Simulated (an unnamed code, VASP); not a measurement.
Li2O in VASP and in the unnamed code

File INCAR:

```
ALGO = Normal ; EDIFF = 1E-6
ENCUT = 750 ; GGA = PE
GGA_COMPAT = F ; ISIF = 2
ISMEAR = 0 ; LASPH = T
LCHARG = T ; LELF = T
LREAL = F ; LVHAR = T
LWAVE = F ; NBANDS = 13
NELM = 120 ; PREC = Accurate
SIGMA = 0.023
```

Contents of KPOINTS:

```
k-points
0
Gamma
  10 10 10
```

POSCAR

```
Li2O
1.0
    0.0000000000      2.3268543819      2.3268543819
    2.3268543819      0.0000000000      2.3268543819
    2.3268543819      2.3268543819      0.0000000000
O Li
1 2
Direct
    0.0000000000      0.0000000000      0.0000000000
    0.2500000000      0.2500000000      0.2500000000
    0.7500000000      0.7500000000      0.7500000000
```

Contents of input.yaml:

```yaml
crystal:
  lattice:
    - [0.0, 2.3268543819, 2.3268543819]
    - [2.3268543819, 0.0, 2.3268543819]
    - [2.3268543819, 2.3268543819, 0.0]
  atoms:
    - { symbol: O, position: [0.0, 0.0, 0.0] }
    - { symbol: Li, position: [0.25, 0.25, 0.25] }
    - { symbol: Li, position: [0.75, 0.75, 0.75] }
hamiltonian:
  xc: pbe
  pseudopotentials: { kind: paw }
kpoints:
  mp_grid: { grid: [10, 10, 10] }
scf:
  occupations: { method: gaussian, width: 0.023 }
output:
  forces: true
  stress: true
  eigenvalues: true
```

Alike in both runs: task single point; functional PBE; k mesh 10 × 10 × 10; occupations gaussian, width 0.023 eV; no spin polarisation.

```csv
,VASP,unnamed code
version,VASP 6.6.1,unnamed code
potentials or method,"VASP PAW PBE potentials, release 64 (O, Li_sv)",unnamed-code PAW
plane-wave cutoff (eV),750,420
valence electrons in the cell,12,12
```

|  | VASP | unnamed code | unnamed code less VASP |
| --- | --- | --- | --- |
| gap on the k mesh at the Fermi level (eV) | 4.94 | 4.95 | +0.012 |
| least direct gap on the mesh (eV) | 5.11 | 5.11 | -0.001 |
| pressure (GPa) | -1.7 | -1.4 | +0.35 |

Cost of the runs:

- unnamed code: 0.29 s of wall time on 2 threads of an Intel Xeon 6975P-C (Granite Rapids), started by `dft run input.yaml --threads 2 --pin off --max-ram 5632MiB --backend cpu --events-out ev --progress --plain --runs-dir out`.

Each time is that of a single run on a shared host, so it is rough. A time includes anything else that the run computed. The unnamed code was a development build.
